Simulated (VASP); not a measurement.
A run of VASP 6.6.1 is set up as follows.

Contents of POSCAR:

```
BaZrO3
1.0
    4.2272125833      0.0000000000      0.0000000000
    0.0000000000      4.2272125833      0.0000000000
    0.0000000000      0.0000000000      4.2272125833
Ba O Zr
1 3 1
Direct
    0.0000000000      0.0000000000      0.0000000000
    0.5000000000      0.5000000000      0.0000000000
    0.0000000000      0.5000000000      0.5000000000
    0.5000000000      0.0000000000      0.5000000000
    0.5000000000      0.5000000000      0.5000000000
```

INCAR.step1

```
PREC     = Accurate       # precision mode
ENCUT    = 660            # plane-wave cutoff, eV
ISMEAR   = 0              # smearing method
SIGMA    = 0.02           # smearing width, eV
LREAL    = F              # projectors in reciprocal space
LASPH    = T              # aspherical terms in the spheres
NELM     = 120            # most SCF steps
NBANDS   = 28             # bands
GGA      = PE             # functional
ALGO     = Normal         # electronic algorithm
EDIFF    = 1E-5           # SCF threshold, eV
LWAVE    = T              # write WAVECAR
LCHARG   = F              # write CHGCAR
GGA_COMPAT= F
```

The input INCAR.step2:

```
PREC     = Accurate       # precision mode
ENCUT    = 660            # plane-wave cutoff, eV
EDIFF    = 1E-6           # SCF threshold, eV
ISMEAR   = 0              # smearing method
SIGMA    = 0.02           # smearing width, eV
LREAL    = F              # projectors in reciprocal space
LASPH    = T              # aspherical terms in the spheres
NELM     = 120            # most SCF steps
ALGO     = Normal         # electronic algorithm
ISIF     = 2              # what is computed and relaxed
LWAVE    = F              # write WAVECAR
LCHARG   = F              # write CHGCAR
METAGGA  = R2SCAN         # meta-GGA
LMIXTAU  = T            
NBANDS   = 28             # bands
ISTART   = 1            
GGA_COMPAT= F
```

File KPOINTS:

```
regular mesh
0
Gamma
  6 6 6
```

Potentials or basis: VASP PAW PBE potentials, release 64 (Ba_sv, O, Zr_sv).

Command:

```bash
$ cat potpaw_PBE.64/Ba_sv/POTCAR potpaw_PBE.64/O/POTCAR potpaw_PBE.64/Zr_sv/POTCAR > POTCAR
$ cp INCAR.step1 INCAR
$ mpirun -np 1 vasp_std > vasp.out
$ cp INCAR.step2 INCAR
$ mpirun -np 1 vasp_std > vasp.out
```

Question: What does it give for the band gap on the k mesh?

Answer: 3.64 eV (least direct gap 3.91 eV).

Question: Predict the pressure.

Answer: -1.8 GPa.

Caveat: the PAW data sets were made with another functional, which shifts forces and pressure a little; spin-orbit coupling is left out, which moves the levels of the heavy elements. A k mesh can miss the band edges.

Timing: the r2SCAN single point behind this (5 atoms in its input) took 4.7 min of wall time on one MPI rank of Intel Xeon (Emerald Rapids). The host was shared with other jobs.
